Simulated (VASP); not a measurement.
**Si2Ni: single point with PBE**

Si2Ni:

```
Si Ni
1.0
     3.85146    0.00000    0.00000
    -1.92573    3.33546    0.00000
     1.92573    1.11182    3.14470
Si Ni
2 1
Cartesian
  1.9257 3.3355 2.3585
  1.9257 1.1118 0.7862
  0.0000 0.0000 0.0000
```

```
Program             : VASP 6.6.1
Task                : single point
Functional          : PBE
Potentials or basis : VASP PAW PBE potentials, release 64 (Si, Ni)
Cutoff              : 520 eV
k mesh              : 9 × 9 × 11
Occupations         : gaussian, width 0.1 eV
Spin                : no spin polarisation
```

```
Pressure               : -0.1 GPa
Band gap on the k mesh : zero (bands 9 and 10 overlap by 2.14 eV)
```

Levels at points of the mesh, in eV from the Fermi level:
| k point | band 6 | band 7 | band 8 | band 9 | band 10 | band 11 | band 12 | band 13 |
| --- | --- | --- | --- | --- | --- | --- | --- | --- |
| (0.00, 0.00, 0.00) | -3.37 | -0.45 | 1.69 | 1.69 | 1.69 | 2.35 | 2.35 | 2.35 |

Wall time 3.5 min on 1 thread of Intel Xeon 8481C, with other jobs on the host, peak memory 0.4 GiB.

Spin polarisation is off, so any magnetic state and its effect on volume and gap are missing.
